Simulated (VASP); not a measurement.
Input of a VASP 6.6.1 run:

Contents of INCAR:

```
SYSTEM = Sc2In2Ga3
ALGO     = Fast           ! electronic algorithm
EDIFF    = 1E-6           ! SCF threshold, eV
ENCUT    = 520            ! plane-wave cutoff, eV
GGA      = PE             ! functional
ISIF     = 2              ! what is computed and relaxed
ISMEAR   = 0              ! smearing method
LASPH    = .True.         ! aspherical terms in the spheres
LCHARG   = .True.         ! write CHGCAR
LELF     = .True.         ! ELF
LREAL    = .False.        ! projectors in reciprocal space
LVHAR    = .True.       
LWAVE    = .False.        ! write WAVECAR
NBANDS   = 52             ! bands
NELM     = 80             ! most SCF steps
PREC     = Accurate       ! precision mode
SIGMA    = 0.1            ! smearing width, eV
```

File KPOINTS:

```
k-points
0
Gamma
  6 6 2
  0 0 0
```

File POSCAR:

```
Sc2In2Ga3
1.0
    4.4395316200      0.0000000000      0.0000000000
   -2.2197658100      3.8447471600      0.0000000000
    0.0000000000      0.0000000000     10.2851383400
Sc In Ga
2 2 3
Direct
    0.0000000000      0.0000000000      0.5000000000
    0.0000000000      0.0000000000      0.0000000000
    0.0000000000      0.0000000000      0.2414509100
    0.0000000000      0.0000000000      0.7585490900
    0.5000000000      0.0000000000      0.5000000000
    0.0000000000      0.5000000000      0.5000000000
    0.5000000000      0.5000000000      0.5000000000
```

Potentials or basis: VASP PAW PBE potentials, release 64 (Sc_sv, In_d, Ga_d).

The run is started by

```sh
$ cat potpaw_PBE.64/Sc_sv/POTCAR potpaw_PBE.64/In_d/POTCAR potpaw_PBE.64/Ga_d/POTCAR > POTCAR
$ mpirun -np 1 vasp_std > vasp.out
```

(1) Estimate the band gap on the k mesh.

(2) Estimate the pressure.

(3) Estimate the largest force.

Results:

(1) zero (an odd number of electrons rules out a gap without spin polarisation).

(2) 37.9 GPa.

(3) 1.936 eV/Å.

Caveat: the stress differs along the axes, from 20 to 47 GPa; spin-orbit coupling is left out, which moves the levels of the heavy elements; forces of over 1 eV/Å act on the atoms, so gaps and moduli don't describe the material at rest.

Timing: the PBE single point behind this (7 atoms in its input) took 8.5 min of wall time on one MPI rank of Intel Xeon 6975P-C (Granite Rapids). The host was shared with other jobs, which can slow a run.
